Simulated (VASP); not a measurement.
ZrTeSe, a slab with vacuum:

```xyz
3
Lattice="3.9220 0.0000 0.0000 -1.9610 3.3966 0.0000 0.0000 0.0000 31.0863" Properties=species:S:1:pos:R:3 pbc="T T T"
Zr    0.0000    0.0000    9.1323
Se    0.0000    2.2644   10.5839
Te    1.9610    1.1322    7.2839
```

Base run:

```yaml
Program: VASP 6.6.1
Functional: PBE
Potentials_or_basis: VASP PAW PBE potentials, release 64 (Zr_sv, Se, Te)
Cutoff: 520 eV
k_mesh: 12 × 12 × 1
Occupations: fermi-dirac, width 0.02 eV
Spin: no spin polarisation
```

Its results: band gap on the k mesh zero (bands 12 and 13 overlap by 0.02 eV); largest force 0.217 eV/Å.

Question: The run is repeated on the same cell with these changes: functional from PBE to r2SCAN. What comes out?

Answer: Band gap on the k mesh 0.21 eV (least direct gap 0.70 eV); largest force 0.015 eV/Å.

Caveats: spin-orbit coupling is left out, which moves the levels of the heavy elements; semilocal functionals underestimate gaps, and a narrow one can read as zero (at least some runs); the PAW data sets were made with another functional, which shifts forces and pressure a little (at least some runs).

A k mesh can miss the band edges.

Wall time of the runs with 3 atoms in the input: PBE single point, 4.2 min; r2SCAN single point, 21 min. They ran on one MPI rank of Intel Xeon Platinum 8259CL (Skylake/Cascade Lake). Launch command: `mpirun -np 1 vasp_std > vasp.out`. The times give a sense of scale, and aren't a controlled comparison. The hosts were shared, so the times are rough.
